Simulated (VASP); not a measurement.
# SnO (Romarchite) (P4/nmm) in VASP: notebook

SnO (Romarchite) is run at these levels: PBE+D3(BJ); tasks: single point, relaxation of cell and atoms.

Program: VASP 6.6.1. These are calculated values, not measurements. Logs are shortened: lines on timing, memory, paths and dates and some standing lists are left out, and cuts for length are marked.

## 1. The cell of the first run

It takes space group P4/nmm (No. 129, tetragonal). Conventional cell: a = 3.837 Å, b = 3.837 Å, c = 4.760 Å, α = 90.00°, β = 90.00°, γ = 90.00°. Within 3.0 Å of Sn (site symmetry 4mm) lie 4 O at 2.24 Å. O (site symmetry -4m2) has 4 Sn at 2.24 Å and 4 O at 2.71 Å within 3.0 Å.

## 2. Single point, PBE+D3(BJ)

INCAR

```
PREC     = Accurate       # precision mode
ENCUT    = 520            # plane-wave cutoff, eV
EDIFF    = 1E-6           # SCF threshold, eV
ISMEAR   = 0              # smearing method
SIGMA    = 0.05           # smearing width, eV
LREAL    = False          # projectors in reciprocal space
LASPH    = True           # aspherical terms in the spheres
NELM     = 60             # most SCF steps
ALGO     = Normal         # electronic algorithm
ISIF     = 2              # what is computed and relaxed
LWAVE    = False          # write WAVECAR
LCHARG   = False          # write CHGCAR
GGA      = PE             # functional
IVDW     = 12             # dispersion correction
NBANDS   = 28             # bands
```

KPOINTS

```
Automatic mesh
0
Gamma
  10 10 8
```

POSCAR

```
SnO
1.0
    3.8366801318      0.0000000000      0.0000000000
    0.0000000000      3.8366801318      0.0000000000
    0.0000000000      0.0000000000      4.7603642279
Sn O
2 2
Direct
    0.5000000000      0.0000000000      0.2434009502
    0.0000000000      0.5000000000      0.7565990498
    0.0000000000      0.0000000000      0.0000000000
    0.5000000000      0.5000000000      0.0000000000
```

Potentials or basis: VASP PAW PBE potentials, release 64 (Sn_d, O).

Command:

```sh
$ cat potpaw_PBE.64/Sn_d/POTCAR potpaw_PBE.64/O/POTCAR > POTCAR
$ mpirun -np 1 vasp_std > vasp.out
```

OUTCAR:

```text
PREC = Accurate
   ENCUT = 520
   EDIFF = 1E-6
   ISMEAR = 0
   LREAL = False
   LASPH = True
   NELM = 60
   ISIF = 2
   GGA = PE
   IVDW = 12
 IVDW          = 12

 ion  position               nearest neighbor table
   1  0.500  0.000  0.243-   3 2.24   4 2.24   4 2.24   3 2.24   2 3.57   2 3.57   2 3.57   2 3.57
                             2 3.65   2 3.65   2 3.65   2 3.65
   2  0.000  0.500  0.757-   3 2.24   4 2.24   3 2.24   4 2.24   1 3.57   1 3.57   1 3.57   1 3.57
                             1 3.65   1 3.65   1 3.65   1 3.65
   3  0.000  0.000  0.000-   1 2.24   2 2.24   2 2.24   1 2.24
   4  0.500  0.500  0.000-   1 2.24   2 2.24   1 2.24   2 2.24

  LATTYP: Found a simple tetragonal cell.
 ALAT       =     3.8366801318
 C/A-ratio  =     1.2407508743

  Lattice vectors:

 A1 = (   3.8366801318,   0.0000000000,   0.0000000000)
 A2 = (   0.0000000000,   3.8366801318,   0.0000000000)
 A3 = (   0.0000000000,   0.0000000000,   4.7603642279)

Analysis of symmetry for initial positions (statically):
=====================================================================
 Subroutine PRICEL returns:
 Original cell was already a primitive cell.

 Routine SETGRP: Setting up the symmetry group for a
 simple tetragonal supercell.

 Subroutine GETGRP returns: Found 16 space group operations
 (whereof  8 operations were pure point group operations)
 out of a pool of 16 trial point group operations.

The static configuration has the point symmetry D_2d.
 The point group associated with its full space group is D_4h.

Analysis of symmetry for dynamics (positions and initial velocities):
=====================================================================
 Subroutine PRICEL returns:
 Original cell was already a primitive cell.

 Routine SETGRP: Setting up the symmetry group for a
 simple tetragonal supercell.

 Subroutine GETGRP returns: Found 16 space group operations
 (whereof  8 operations were pure point group operations)
 out of a pool of 16 trial point group operations.

The dynamic configuration has the point symmetry D_2d.
 The point group associated with its full space group is D_4h.

 Subroutine INISYM returns: Found 16 space group operations
 (whereof  8 operations are pure point group operations),
 and found     1 'primitive' translations

----------------------------------------------------------------------------------------

                                     Primitive cell

  volume of cell :      70.0731

  direct lattice vectors                    reciprocal lattice vectors
     3.836680132  0.000000000  0.000000000     0.260642004  0.000000000  0.000000000
[... 95 lines left out ...]
   NFREE  =      0    steps in history (QN), initial steepest desc. (CG)
   ISIF   =      2    stress and relaxation
   ISYM   =      2    0-nonsym 1-usesym 2-fastsym
   POTIM  = 0.5000    time-step for ionic-motion
   TEBEG  =    0.0;   TEEND  =   0.0 temperature during run
   PSTRESS=    0.0 pullay stress
   NELECT =      40.0000    total number of electrons
   NUPDOWN=      -1.0000    fix difference up-down
   EMIN   =  10.00;   EMAX   =-10.00  energy-range for DOS
   EFERMI =   0.00;   METHOD = LEGACY
   ISMEAR =     0;   SIGMA  =   0.05  broadening in eV -4-tet -1-fermi 0-gaus
   EFERMI_NEDOS =   21; number of points for ismear=-14 and -15
   IALGO  =     38    algorithm
   IMIX   =      4    mixing-type and parameters
     AMIX     =   0.40;   BMIX     =  1.00
     AMIX_MAG =   1.60;   BMIX_MAG =  1.00
  volume/ion in A,a.u.               =      17.52       118.22
  Fermi-wavevector in a.u.,A,eV,Ry     =   1.358035  2.566314 25.092677  1.844260
  Thomas-Fermi vector in A             =   2.484903
   LORBIT       =      0    0 simple, 1 ext, 2 COOP (PROOUT), +10 PAW based schemes
   GGA     = PE    functional components
   LHFCALC =     F    Hartree Fock is set to
   AEXX    =    0.0000 exact exchange contribution
   IVDW    =    12    specifies the selected vdW correction
   LEPSILON=     F    determine dielectric tensor
   LRPA    =     F    only Hartree local field effects (RPA)
 non-spin polarized calculation
 Gauss-broadening in eV      SIGMA  =   0.05
  energy-cutoff  :      520.00
  volume of cell :       70.07
 maximum number of plane-waves:      1912
 NGX is ok and might be reduce to    30
   NGX = 15   NGY = 15   NGZ = 17

 number of electron      40.0000014 magnetization

 Free energy of the ion-electron system (eV)
  ---------------------------------------------------
  ext. energy  EPLUGINS =         0.00000000
  ---------------------------------------------------
  free energy    TOTEN  =       -22.68933880 eV

  energy without entropy =      -22.68908496  energy(sigma->0) =      -22.68921188

 E-fermi :   7.1210     XC(G=0): -10.2767

 val. band max:        7.0954711107   @ k =   0.5000   0.5000   0.0000
 cond. band min:       7.3450179356   @ k =   0.5000   0.5000   0.1250
 fundamental gap:      0.2495468249
 Fermi energy:         7.1209864169

 k-point     1 :       0.0000    0.0000    0.0000
  band No.  band energies     occupation
      1     -14.8334      2.00000
      2     -14.4410      2.00000
      3     -14.4410      2.00000
      4     -14.4317      2.00000
      5     -14.4016      2.00000
      6     -14.3931      2.00000
[... 733 lines left out ...]
     27      14.2600      0.00000
     28      16.5021      0.00000

 [... further k-points ...]

------------------------ aborting loop because EDIFF is reached ----------------------------------------

 Edisp (eV)   -0.93929

 E8    (eV) :    -0.4076

  FORCE on cell =-STRESS in cart. coord.  units (eV):
  Direction    XX          YY          ZZ          XY          YZ          ZX
  --------------------------------------------------------------------------------------
  -------------------------------------------------------------------------------------
  Total       0.09221     0.09221     0.09360     0.00000     0.00000     0.00000
  in kB       2.10837     2.10837     2.14016     0.00000     0.00000     0.00000
  external pressure =        2.12 kB  Pullay stress =        0.00 kB

 VOLUME and BASIS-vectors are now :
 -----------------------------------------------------------------------------
  energy-cutoff  :      520.00
  volume of cell :       70.07
      direct lattice vectors                 reciprocal lattice vectors
     3.836680132  0.000000000  0.000000000     0.260642004  0.000000000  0.000000000
     0.000000000  3.836680132  0.000000000     0.000000000  0.260642004  0.000000000
     0.000000000  0.000000000  4.760364228     0.000000000  0.000000000  0.210067960

 POSITION                                       TOTAL-FORCE (eV/Angst)
 -----------------------------------------------------------------------------------
      1.91834      0.00000      1.15868         0.000000     -0.000000      0.079197
      0.00000      1.91834      3.60169        -0.000000     -0.000000     -0.079197
      0.00000      0.00000      0.00000        -0.000000      0.000000      0.000000
      1.91834      1.91834      0.00000        -0.000000     -0.000000      0.000000
 -----------------------------------------------------------------------------------
    total drift:                                0.000000      0.000000     -0.000000

  FREE ENERGIE OF THE ION-ELECTRON SYSTEM (eV)
  ---------------------------------------------------
  free  energy   TOTEN  =       -23.6286316950 eV

  energy  without entropy=      -23.6283778560  energy(sigma->0) =      -23.62850478
```

stdout:

```text
POSCAR found type information on POSCAR SnO
 POSCAR found :  2 types and       4 ions
 scaLAPACK will be used
 LDA part: xc-table for (Slater+PW92), standard interpolation
 POSCAR, INCAR and KPOINTS ok, starting setup
 FFT: planning ... GRIDC
 FFT: planning ... GRID_SOFT
 FFT: planning ... GRID
 WAVECAR not read
 entering main loop
```

It took 2.5 min on 1 thread of AMD EPYC 7R43 (Zen 3), shared host; peak memory 0.25 GiB.

What came out:

```yaml
Free_energy: -23.6286 eV
Pressure: 0.2 GPa
Largest_force: 0.079 eV/Å
Dispersion_energy_per_atom: -0.235 eV
```

Forces in eV/Å, atoms in the order of the input:
```
Sn   0.000  0.000  0.079
Sn   0.000  0.000 -0.079
O    0.000  0.000  0.000
O    0.000  0.000  0.000
```

Levels at points of the mesh, in eV from the Fermi level:
```tsv
k point	band 16	band 17	band 18	band 19	band 20	band 21	band 22	band 23	band 24	band 25
(0.00, 0.00, 0.00)	-6.12	-3.37	-3.08	-3.08	-0.03	2.13	4.51	4.51	4.65	5.83
(0.50, 0.00, 0.00)	-4.85	-4.72	-4.72	-2.70	-2.70	3.26	3.26	5.78	5.78	6.10
(0.50, 0.50, 0.00)	-4.96	-2.43	-2.43	-1.88	-1.88	-0.03	-0.03	4.52	4.52	7.42
(0.00, 0.00, 0.50)	-3.45	-3.10	-3.10	-3.03	-2.11	1.69	2.80	2.80	3.54	8.09
(0.50, 0.00, 0.50)	-5.36	-4.67	-4.67	-1.70	-1.70	2.67	2.67	5.25	5.25	6.72
(0.50, 0.50, 0.50)	-5.49	-2.76	-2.76	-2.43	-2.43	2.31	2.31	4.20	4.20	5.58
```

Caveat: spin-orbit coupling is left out, which moves the levels of the heavy elements; pairwise dispersion overbinds metals, which lowers pressure and volume.

(Part 1 of 2 ends here.)
